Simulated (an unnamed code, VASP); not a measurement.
One calculation of HfBeP2, two programs

```xyz
4
Lattice="4.3565 0.0000 0.0000 -2.1783 3.7728 0.0000 0.0000 0.0000 7.1505" Properties=species:S:1:pos:R:3 pbc="T T T"
Hf    0.0000    0.0000    3.5752
Be    0.0000    0.0000    0.0000
P     0.0000    2.5152    0.0000
P     2.1783    1.2576    0.0000
```

Alike in both runs: task relaxation of cell and atoms; functional PBE; k mesh 6 × 6 × 4; occupations gaussian, width 0.1 eV; no spin polarisation.

|  | VASP | unnamed code |
| --- | --- | --- |
| version | VASP 6.6.1 | unnamed code |
| potentials or method | VASP PAW PBE potentials, release 64 (Hf_pv, Be, P), cutoff 600 eV | scalar-relativistic, plane waves, PAW |
| valence electrons in the cell | 22 | 38 |

```tsv
	VASP	unnamed code	unnamed code less VASP
gap on the k mesh at the Fermi level, each at its own relaxed structure (eV)	none	none	-
relaxed volume (Å³/atom)	16.26	16.32	+0.056
relaxed cell length with the largest relative difference (Å)	4.709	4.725	+0.0160
```

A gap of «none» marks a metal or a gap that the smearing closes. VASP's potentials hold 22 valence electrons a cell and the unnamed code's 38, so a difference there can come from the potentials and not from the codes.

Neither program's run includes spin-orbit coupling. Noted on VASP's run: the volume moved by over 15 %.

How long it took:

|  | VASP | unnamed code |
| --- | --- | --- |
| wall time | not given | 41 s |
| run on | 1 core | 1 thread |
| processor | Intel Xeon 6975P-C (Granite Rapids) | Arm Neoverse V2 |
| launch command | `mpirun -np 1 vasp_std > vasp.out` | `dft run input.yaml --threads 1 --pin off --max-ram 2048MiB --backend cpu --events-out ev --progress --plain --runs-dir out` |

Each run was timed once on a shared host, so it is rough. The unnamed code's time covers its whole relaxation, of 11 steps. The unnamed code was a development build.
